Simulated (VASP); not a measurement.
Here is a VASP 6.6.1 calculation.

File INCAR:

```
  PREC = Accurate
  ENCUT = 500
  EDIFF = 1E-6
  ISMEAR = 0
  SIGMA = 0.1
  LREAL = False
  LASPH = True
  NELM = 120
  ALGO = Normal
  ISIF = 2
  LWAVE = False
  LCHARG = False
  GGA = PE
  NBANDS = 24
  GGA_COMPAT = False
```

Contents of KPOINTS:

```
regular mesh
0
Gamma
  6 6 6
```

Contents of POSCAR:

```
B4AsRu
1.0
    0.0000000000      3.0478256839      3.0478256839
    3.0478256839      0.0000000000      3.0478256839
    3.0478256839      3.0478256839      0.0000000000
B As Ru
4 1 1
Direct
    0.6411882648      0.6411882648      0.0764352055
    0.6411882648      0.0764352055      0.6411882648
    0.0764352055      0.6411882648      0.6411882648
    0.6411882648      0.6411882648      0.6411882648
    0.0000000000      0.0000000000      0.0000000000
    0.2500000000      0.2500000000      0.2500000000
```

Potentials or basis: VASP PAW PBE potentials, release 64 (B, As, Ru_pv).

Launch:

```bash
$ cat potpaw_PBE.64/B/POTCAR potpaw_PBE.64/As/POTCAR potpaw_PBE.64/Ru_pv/POTCAR > POTCAR
$ mpirun -np 1 vasp_std > vasp.out
```

**Question.** What does it give for the band gap on the k mesh?

**Answer.** Zero (an odd number of electrons rules out a gap without spin polarisation).

**Question.** What does it give for the pressure?

**Answer.** 0.4 GPa.

Forces on the atoms (eV/Å):
```
B    0.024  0.024 -0.024
B    0.024 -0.024  0.024
B   -0.024  0.024  0.024
B   -0.024 -0.024 -0.024
As   0.000  0.000  0.000
Ru   0.000  0.000  0.000
```

Caveat: an odd number of electrons without spin polarisation forces a metal; a magnetic or distorted state may lie lower.

Timing: the PBE single point behind this (6 atoms in its input) took 20 s (wall time) on one MPI rank of Intel Xeon 8481C. The host was shared, so the time is rough.
